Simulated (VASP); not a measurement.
# PaS (F-43m) in VASP: a series of runs, part 2 of 3

VASP 6.6.1. Earlier steps stand in the parts before.

## Step 3: Single point, PBE+U, collinear spin (30.71 Å³/atom)

This run uses another cell than the first one, of 30.71 Å³/atom.

INCAR reads:

```
SYSTEM = PaS
PREC = Accurate ; ENCUT = 520
EDIFF = 1E-6 ; ISMEAR = 0
SIGMA = 0.05 ; LREAL = .FALSE.
LASPH = .TRUE. ; NELM = 150
ALGO = Normal ; ISIF = 2
LWAVE = .FALSE. ; LCHARG = .TRUE.
ISPIN = 2 ; MAGMOM = 0.47 -0.03
LORBIT = 11 ; LMAXMIX = 6
LDAU = .TRUE. ; LDAUTYPE = 2
LDAUL = 3 -1 ; LDAUU = 3 0
LDAUJ = 0 0 ; LDAUPRINT = 1
GGA = PE ; LELF = .TRUE.
LVHAR = .TRUE. ; NBANDS = 20
```

KPOINTS reads:

```
Automatic mesh
0
G
  8 8 8
  0 0 0
```

POSCAR reads:

```
PaS
1.0
    0.0000000000      3.1314127179      3.1314127179
    3.1314127179      0.0000000000      3.1314127179
    3.1314127179      3.1314127179      0.0000000000
Pa S
1 1
Direct
    0.0000000000      0.0000000000      0.0000000000
    0.2500000000      0.2500000000      0.2500000000
```

Potentials or basis: VASP PAW PBE potentials, release 64 (Pa, S).

The run is started by

```
$ cat potpaw_PBE.64/Pa/POTCAR potpaw_PBE.64/S/POTCAR > POTCAR
$ mpirun -np 1 vasp_std > vasp.out
```

OUTCAR:

```text
SYSTEM = PaS
   PREC = Accurate
   ENCUT = 520
   EDIFF = 1E-6
   ISMEAR = 0
   LREAL = .FALSE.
   LASPH = .TRUE.
   NELM = 150
   ISIF = 2
   ISPIN = 2
   LORBIT = 11
   GGA = PE

 ion  position               nearest neighbor table
   1  0.000  0.000  0.000-   2 2.71   2 2.71   2 2.71   2 2.71
   2  0.250  0.250  0.250-   1 2.71   1 2.71   1 2.71   1 2.71

  LATTYP: Found a face centered cubic cell.
 ALAT       =     6.2628254358

  Lattice vectors:

 A1 = (   0.0000000000,   3.1314127179,   3.1314127179)
 A2 = (   3.1314127179,   0.0000000000,   3.1314127179)
 A3 = (   3.1314127179,   3.1314127179,   0.0000000000)

Analysis of symmetry for initial positions (statically):
=====================================================================
 Subroutine PRICEL returns:
 Original cell was already a primitive cell.

 Routine SETGRP: Setting up the symmetry group for a
 face centered cubic supercell.

 Subroutine GETGRP returns: Found 24 space group operations
 (whereof 24 operations were pure point group operations)
 out of a pool of 48 trial point group operations.

The static configuration has the point symmetry T_d .

Analysis of symmetry for dynamics (positions and initial velocities):
=====================================================================
 Subroutine PRICEL returns:
 Original cell was already a primitive cell.

 Routine SETGRP: Setting up the symmetry group for a
 face centered cubic supercell.

 Subroutine GETGRP returns: Found 24 space group operations
 (whereof 24 operations were pure point group operations)
 out of a pool of 48 trial point group operations.

The dynamic configuration has the point symmetry T_d .

Analysis of structural, dynamic, and magnetic symmetry:
=====================================================================
 Subroutine PRICEL returns:
 Original cell was already a primitive cell.

 Routine SETGRP: Setting up the symmetry group for a
 face centered cubic supercell.

 Subroutine GETGRP returns: Found 24 space group operations
[... 168 lines left out ...]
  0.0000  0.0000  0.0000  0.0000  0.0003  0.0000  0.0181

 occupancies and eigenvectors

  o =  0.0179  v =  0.0000  0.0000  0.0000  0.0000  0.0000  0.0000  0.0000 -0.0819  0.0000 -0.0635  0.0400 -0.6086 -0.0000  0.7857      0.0000  0.0000  0.0000  0.0000  0.0000  0.0000  0.0000  0.0000  0.0000  0.0000  0.0000  0.0000  0.0000  0.0000
  o =  0.0179  v =  0.0000  0.0000  0.0000  0.0000  0.0000  0.0000  0.0000  0.7863 -0.0000  0.6091  0.0014 -0.0635 -0.0000  0.0820      0.0000  0.0000  0.0000  0.0000  0.0000  0.0000  0.0000  0.0000  0.0000  0.0000  0.0000  0.0000  0.0000  0.0000
  o =  0.0179  v =  0.0000  0.0000  0.0000  0.0000  0.0000  0.0000  0.0000 -0.0022 -0.0000 -0.0017 -0.9992 -0.0245  0.0000  0.0316      0.0000  0.0000  0.0000  0.0000  0.0000  0.0000  0.0000  0.0000  0.0000  0.0000  0.0000  0.0000  0.0000  0.0000
  o =  0.0185  v =  0.0000  0.0000  0.0000  0.0000  0.0000  0.0000  0.0000  0.0019  0.0000 -0.0025  0.0000 -0.0106  0.9999 -0.0082      0.0000  0.0000  0.0000  0.0000  0.0000  0.0000  0.0000  0.0000  0.0000  0.0000  0.0000  0.0000  0.0000  0.0000
  o =  0.0185  v =  0.0000  0.0000  0.0000  0.0000  0.0000  0.0000  0.0000  0.6123  0.0000 -0.7905 -0.0000 -0.0073 -0.0032 -0.0057      0.0000  0.0000  0.0000  0.0000  0.0000  0.0000  0.0000  0.0000  0.0000  0.0000  0.0000  0.0000  0.0000  0.0000
  o =  0.0185  v =  0.0000  0.0000  0.0000  0.0000  0.0000  0.0000  0.0000 -0.0057 -0.0000  0.0074 -0.0000 -0.7905 -0.0133 -0.6123      0.0000  0.0000  0.0000  0.0000  0.0000  0.0000  0.0000  0.0000  0.0000  0.0000  0.0000  0.0000  0.0000  0.0000
  o =  0.0290  v =  0.0000 -0.0000 -0.0000 -0.0000 -0.0312  0.9992 -0.0242  0.0000  0.0000  0.0000  0.0000  0.0000  0.0000  0.0000      0.0000  0.0000  0.0000  0.0000  0.0000  0.0000  0.0000  0.0000  0.0000  0.0000  0.0000  0.0000  0.0000  0.0000
  o =  0.0290  v =  0.6124 -0.0000 -0.7906  0.0000  0.0000 -0.0000 -0.0000  0.0000  0.0000  0.0000  0.0000  0.0000  0.0000  0.0000      0.0000  0.0000  0.0000  0.0000  0.0000  0.0000  0.0000  0.0000  0.0000  0.0000  0.0000  0.0000  0.0000  0.0000
  o =  0.0290  v =  0.0000  0.0000  0.0000  0.0000 -0.7900 -0.0395 -0.6119  0.0000  0.0000  0.0000  0.0000  0.0000  0.0000  0.0000      0.0000  0.0000  0.0000  0.0000  0.0000  0.0000  0.0000  0.0000  0.0000  0.0000  0.0000  0.0000  0.0000  0.0000
  o =  0.0475  v =  0.7899  0.0000  0.6119 -0.0001 -0.0244  0.0000  0.0315  0.0000  0.0000  0.0000  0.0000  0.0000  0.0000  0.0000      0.0000  0.0000  0.0000  0.0000  0.0000  0.0000  0.0000  0.0000  0.0000  0.0000  0.0000  0.0000  0.0000  0.0000
  o =  0.0475  v =  0.0315  0.0000  0.0244  0.0556  0.6109  0.0000 -0.7887  0.0000  0.0000  0.0000  0.0000  0.0000  0.0000  0.0000      0.0000  0.0000  0.0000  0.0000  0.0000  0.0000  0.0000  0.0000  0.0000  0.0000  0.0000  0.0000  0.0000  0.0000
  o =  0.0475  v = -0.0017  0.0000 -0.0013  0.9985 -0.0340  0.0000  0.0440  0.0000  0.0000  0.0000  0.0000  0.0000  0.0000  0.0000      0.0000  0.0000  0.0000  0.0000  0.0000  0.0000  0.0000  0.0000  0.0000  0.0000  0.0000  0.0000  0.0000  0.0000
  o =  0.0666  v =  0.0000  0.0000  0.0000  0.0000  0.0000  0.0000  0.0000 -0.0000  1.0000 -0.0000 -0.0000 -0.0000 -0.0000  0.0000      0.0000  0.0000  0.0000  0.0000  0.0000  0.0000  0.0000  0.0000  0.0000  0.0000  0.0000  0.0000  0.0000  0.0000
  o =  0.8562  v =  0.0000  1.0000 -0.0000  0.0000  0.0000  0.0000  0.0000  0.0000  0.0000  0.0000  0.0000  0.0000  0.0000  0.0000      0.0000  0.0000  0.0000  0.0000  0.0000  0.0000  0.0000  0.0000  0.0000  0.0000  0.0000  0.0000  0.0000  0.0000

 number of electron      18.9999998 magnetization       1.1680570

 Free energy of the ion-electron system (eV)
  ---------------------------------------------------
  ext. energy  EPLUGINS =         0.00000000
  ---------------------------------------------------
  free energy    TOTEN  =       -13.66364377 eV

  energy without entropy =      -13.66164359  energy(sigma->0) =      -13.66264368

 E-fermi :   7.2865     XC(G=0):  -9.4879

 val. band max:        7.2799474272   @ k =  -0.3750   0.1250   0.0000
 cond. band min:       7.3006387133   @ k =  -0.1250   0.1250   0.0000
 fundamental gap:      0.0206912861
 Fermi energy:         7.2864962236

 spin component 1

 k-point     1 :       0.0000    0.0000    0.0000
  band No.  band energies     occupation
      1     -36.3129      1.00000
      2     -12.5875      1.00000
      3     -12.5875      1.00000
      4     -12.5874      1.00000
      5      -7.3112      1.00000
      6       1.8103      1.00000
[... 1097 lines left out ...]
     19      11.5578      0.00000
     20      11.6538      0.00000

 [... further k-points ...]

------------------------ aborting loop because EDIFF is reached ----------------------------------------

  FORCE on cell =-STRESS in cart. coord.  units (eV):
  Direction    XX          YY          ZZ          XY          YZ          ZX
  --------------------------------------------------------------------------------------
  -------------------------------------------------------------------------------------
  Total       -0.6842641     -0.6842641     -0.6842641     -0.0000000      0.0000000     -0.0000000
  in kB      -17.8518562    -17.8518562    -17.8518562     -0.0000000      0.0000000     -0.0000000
  external PRESSURE =     -17.8518562 kB  Pullay stress =       0.0000000 kB

 VOLUME and BASIS-vectors are now :
 -----------------------------------------------------------------------------
  energy-cutoff  :      520.00
  volume of cell :       61.41
      direct lattice vectors                 reciprocal lattice vectors
     0.000000000  3.131412718  3.131412718    -0.159672341  0.159672341  0.159672341
     3.131412718  0.000000000  3.131412718     0.159672341 -0.159672341  0.159672341
     3.131412718  3.131412718  0.000000000     0.159672341  0.159672341 -0.159672341

 POSITION                                       TOTAL-FORCE (eV/Angst)
 -----------------------------------------------------------------------------------
      0.00000      0.00000      0.00000         0.000000      0.000000      0.000000
      1.56571      1.56571      1.56571        -0.000000     -0.000000     -0.000000
 -----------------------------------------------------------------------------------
    total drift:                                0.000000      0.000000      0.000000

  FREE ENERGIE OF THE ION-ELECTRON SYSTEM (eV)
  ---------------------------------------------------
  free  energy   TOTEN  =       -13.6636437743 eV

  energy  without entropy=      -13.6616435891  energy(sigma->0) =      -13.66264368

 total charge

# of ion       s       p       d       f       tot
--------------------------------------------------
    1        2.131   5.875   1.186   1.252  10.444
    2        1.328   2.440   0.000   0.000   3.769
--------------------------------------------------
tot          3.460   8.316   1.186   1.252  14.212

 magnetization (x)

# of ion       s       p       d       f       tot
--------------------------------------------------
    1        0.016   0.015   0.130   0.907   1.068
    2       -0.008  -0.030   0.000   0.000  -0.038
--------------------------------------------------
tot          0.008  -0.016   0.130   0.907   1.029
```

OSZICAR:

```text
N       E                     dE             d eps       ncg     rms          rms(c)
DAV:   1     0.170982901089E+03    0.17098E+03   -0.72340E+03  2320   0.868E+02
DAV:   2     0.101229956940E+02   -0.16086E+03   -0.14870E+03  2452   0.215E+02
DAV:   3    -0.116931843339E+02   -0.21816E+02   -0.20961E+02  2840   0.885E+01
DAV:   4    -0.134668635236E+02   -0.17737E+01   -0.17597E+01  4020   0.247E+01
DAV:   5    -0.134913385525E+02   -0.24475E-01   -0.24355E-01  3220   0.233E+00    0.323E+01
DAV:   6    -0.133039397142E+02    0.18740E+00   -0.28215E+00  3628   0.870E+00    0.210E+01
DAV:   7    -0.135334484001E+02   -0.22951E+00   -0.32459E+00  3548   0.100E+01    0.971E+00
DAV:   8    -0.136223822880E+02   -0.88934E-01   -0.83717E-01  3652   0.466E+00    0.176E+00
DAV:   9    -0.136567371069E+02   -0.34355E-01   -0.66429E-02  3424   0.165E+00    0.573E-01
DAV:  10    -0.136617663937E+02   -0.50293E-02   -0.26504E-02  3908   0.100E+00    0.461E-01
DAV:  11    -0.136632778912E+02   -0.15115E-02   -0.33334E-03  3388   0.442E-01    0.188E-01
DAV:  12    -0.136634629286E+02   -0.18504E-03   -0.10335E-03  3744   0.186E-01    0.827E-02
DAV:  13    -0.136636159136E+02   -0.15298E-03   -0.38564E-04  3752   0.971E-02    0.408E-02
DAV:  14    -0.136636430039E+02   -0.27090E-04   -0.52072E-05  3592   0.437E-02    0.130E-02
DAV:  15    -0.136636437743E+02   -0.77040E-06   -0.71221E-06  3092   0.146E-02
   1 F= -.13663644E+02 E0= -.13662644E+02  d E =-.200019E-02  mag=     1.1681
```

stdout:

```text
POSCAR found type information on POSCAR PaS
 POSCAR found :  2 types and       2 ions
 scaLAPACK will be used
 LDA part: xc-table for (Slater+PW92), standard interpolation
 POSCAR, INCAR and KPOINTS ok, starting setup
 FFT: planning ... GRIDC
 FFT: planning ... GRID_SOFT
 FFT: planning ... GRID
 WAVECAR not read
 entering main loop
```

Wall time 82 s (1 thread of Intel Xeon Platinum 8559C (Emerald Rapids), shared host); peak memory 0.28 GiB.

What came out:

```yaml
Free_energy: -13.6636 eV
Pressure: -1.8 GPa
Net_moment: 1.17 μB per cell
Site_moments: Pa +1.07; S -0.04 μB
Valence_electrons_inside_the_program's_atomic_spheres: Pa 10.44; S 3.77
```

Eigenvalues of the final occupation matrices:
| site | spin | trace | eigenvalues |
| --- | --- | --- | --- |
| site 1 f | 1 | 1.09 | 0.03 0.03 0.03 0.05 0.05 0.05 0.86 |
| site 1 f | 2 | 0.18 | 0.02 0.02 0.02 0.02 0.02 0.02 0.07 |

Caveat: spin-orbit coupling is left out, which moves the levels of the heavy elements.

## Step 4: Single point, PBE+U, collinear spin

INCAR reads:

```
SYSTEM = PaS
  PREC = Accurate
  ENCUT = 520
  EDIFF = 1E-6
  ISMEAR = 0
  SIGMA = 0.05
  LREAL = Auto
  LASPH = .TRUE.
  NELM = 150
  ALGO = Normal
  ISIF = 2
  LWAVE = .FALSE.
  LCHARG = .FALSE.
  ISPIN = 2
  MAGMOM = 0.47 0.47 0.47 0.47 0.47 0.47 0.47 0.47 0 0 0 0 0 0 0 0
  LORBIT = 11
  LMAXMIX = 6
  LDAU = .TRUE.
  LDAUTYPE = 2
  LDAUL = 3 -1
  LDAUU = 3 0
  LDAUJ = 0 0
  LDAUPRINT = 1
  GGA = PE
  NBANDS = 94
```

KPOINTS reads:

```
Automatic mesh
0
G
  3 3 3
  0 0 0
```

POSCAR reads:

```
PaS
1.0
    0.0000000000      6.2628254358      6.2628254358
    6.2628254358      0.0000000000      6.2628254358
    6.2628254358      6.2628254358      0.0000000000
Pa S
8 8
Direct
    0.0000000000      0.0000000000      0.0000000000
    0.0000000000      0.0000000000      0.5000000000
    0.0000000000      0.5000000000      0.0000000000
    0.0000000000      0.5000000000      0.5000000000
    0.5000000000      0.0000000000      0.0000000000
    0.5000000000      0.0000000000      0.5000000000
    0.5000000000      0.5000000000      0.0000000000
    0.5000000000      0.5000000000      0.5000000000
    0.1250000000      0.1250000000      0.1250000000
    0.1250000000      0.1250000000      0.6250000000
    0.1250000000      0.6250000000      0.1250000000
    0.1250000000      0.6250000000      0.6250000000
    0.6250000000      0.1250000000      0.1250000000
    0.6250000000      0.1250000000      0.6250000000
    0.6250000000      0.6250000000      0.1250000000
    0.6250000000      0.6250000000      0.6250000000
```

The run is started by

```
$ cat potpaw_PBE.64/Pa/POTCAR potpaw_PBE.64/S/POTCAR > POTCAR
$ mpirun -np 1 vasp_std > vasp.out
```

It took 23 min on 1 thread of Intel Xeon Platinum 8559C (Emerald Rapids), shared host; peak memory 1.1 GiB.

The run converged. Its results:

```yaml
Free_energy: -109.2957 eV
Pressure: -1.7 GPa
Net_moment: 7.71 μB per cell
Site_moments: Pa +0.96; S -0.04 μB
Valence_electrons_inside_the_program's_atomic_spheres: Pa 10.44; S 3.77
```

Levels at points of the mesh, in eV from the Fermi level:
Spin up:
```csv
k point,band 75,band 76,band 77,band 78,band 79,band 80,band 81,band 82
"(0.00, 0.00, 0.00)",-0.82,0.03,0.03,0.03,0.03,0.38,0.38,0.38
```
Spin down:
| k point | band 68 | band 69 | band 70 | band 71 | band 72 | band 73 | band 74 | band 75 |
| --- | --- | --- | --- | --- | --- | --- | --- | --- |
| (0.00, 0.00, 0.00) | -0.76 | 0.09 | 0.09 | 0.09 | 0.09 | 0.13 | 0.13 | 0.13 |

Eigenvalues of the final occupation matrices:
| site | spin | trace | eigenvalues |
| --- | --- | --- | --- |
| site 1 f | 1 | 1.06 | 0.03 0.03 0.03 0.04 0.04 0.04 0.86 |
| site 1 f | 2 | 0.20 | 0.02 0.02 0.02 0.02 0.02 0.02 0.08 |
| site 2 f | 1 | 1.06 | 0.03 0.03 0.03 0.04 0.04 0.04 0.86 |
| site 2 f | 2 | 0.20 | 0.02 0.02 0.02 0.02 0.02 0.02 0.08 |
| site 3 f | 1 | 1.06 | 0.03 0.03 0.03 0.04 0.04 0.04 0.86 |
| site 3 f | 2 | 0.20 | 0.02 0.02 0.02 0.02 0.02 0.02 0.08 |
| site 4 f | 1 | 1.06 | 0.03 0.03 0.03 0.04 0.04 0.04 0.86 |
| site 4 f | 2 | 0.20 | 0.02 0.02 0.02 0.02 0.02 0.02 0.08 |
| site 5 f | 1 | 1.06 | 0.03 0.03 0.03 0.04 0.04 0.04 0.86 |
| site 5 f | 2 | 0.20 | 0.02 0.02 0.02 0.02 0.02 0.02 0.08 |
| site 6 f | 1 | 1.06 | 0.03 0.03 0.03 0.04 0.04 0.04 0.86 |
| site 6 f | 2 | 0.20 | 0.02 0.02 0.02 0.02 0.02 0.02 0.08 |

Caveat: spin-orbit coupling is left out, which moves the levels of the heavy elements.

(Part 2 of 3 ends here.)
